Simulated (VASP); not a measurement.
Input of a VASP 6.6.1 run:

The input POSCAR:

```
H4SO
1.0
    6.4633040000      0.0000000000      0.0000000000
    0.0000000000      6.4633040000      0.0000000000
    0.0000000000      0.0000000000      6.4633040000
S H O
3 12 3
Direct
    0.1573034473      0.1181748530      0.8085493116
    0.7360322213      0.8280904008      0.6402452987
    0.6530870279      0.0046725328      0.1961071303
    0.2053903081     -0.0276638697      0.6776874490
    0.2677577908     -0.0060804814      0.9325261507
    0.6036695783      0.6532417476      0.6430457240
    0.7996219890      0.7658621659      0.8246556250
    0.5121529175      0.1302584560      0.2844365668
    0.5996932838      0.0464313608     -0.0043476216
    0.4063246909      0.3695323630      0.6343040649
    0.3097022823      0.4785478139      0.4480525750
    0.7834383158      0.3214609741      0.9812164181
    0.8337376673      0.3984804057      0.7581726003
   -0.1648228213      0.5049120388      0.4201720977
   -0.1621616436      0.2765613377      0.3713580546
    0.4465208506      0.4357523644      0.5014463191
    0.7230667163      0.3869228494      0.8668167241
   -0.0741880623      0.3809197277      0.4386456215
```

The input INCAR.step1:

```
SYSTEM = H4SO
PREC = Accurate
ENCUT = 520
ISMEAR = -1
SIGMA = 0.02
LREAL = Auto
LASPH = .True.
NELM = 80
NBANDS = 39
GGA = PE
ALGO = Normal
EDIFF = 1E-4
LWAVE = .True.
LCHARG = .False.
```

Contents of INCAR.step2:

```
SYSTEM = H4SO
PREC = Accurate
ENCUT = 520
EDIFF = 1E-6
ISMEAR = -1
SIGMA = 0.02
LREAL = Auto
LASPH = .True.
NELM = 80
ALGO = Normal
ISIF = 2
LWAVE = .False.
LCHARG = .False.
METAGGA = R2SCAN
LMIXTAU = .True.
IVDW = 12
VDW_S6 = 1.0
VDW_S8 = 0.78981345
VDW_A1 = 0.49484001
VDW_A2 = 5.73083694
NBANDS = 39
ISTART = 1
```

Contents of KPOINTS:

```
Automatic mesh
0
Gamma
  1 1 1
  0 0 0
```

Potentials or basis: VASP PAW PBE potentials, release 64 (S, H, O).

Run with:

```sh
$ cat potpaw_PBE.64/S/POTCAR potpaw_PBE.64/H/POTCAR potpaw_PBE.64/O/POTCAR > POTCAR
$ cp INCAR.step1 INCAR
$ mpirun -np 1 vasp_gam > vasp.out
$ cp INCAR.step2 INCAR
$ mpirun -np 1 vasp_gam > vasp.out
```

**Question.** What does it give for the pressure?

**Answer.** -0.6 GPa.

**Question.** Predict the dispersion energy per atom.

**Answer.** -0.023 eV.

Stress tensor (GPa, compression positive):
```
-1.50 -0.32  1.05
-0.32 -0.41  0.16
 1.05  0.16  0.00
```

Caveat: the k points lie up to 0.97 Å⁻¹ apart, too coarse for converged energies, forces and pressures; the atoms stand as in a frame of molecular dynamics; the PAW data sets were made with another functional, which shifts forces and pressure a little.

The r2SCAN+D3(BJ) single point behind this (18 atoms in its input) took 52 s of wall time on one MPI rank of Intel Xeon 6975P-C (Granite Rapids). The host was shared with other jobs.
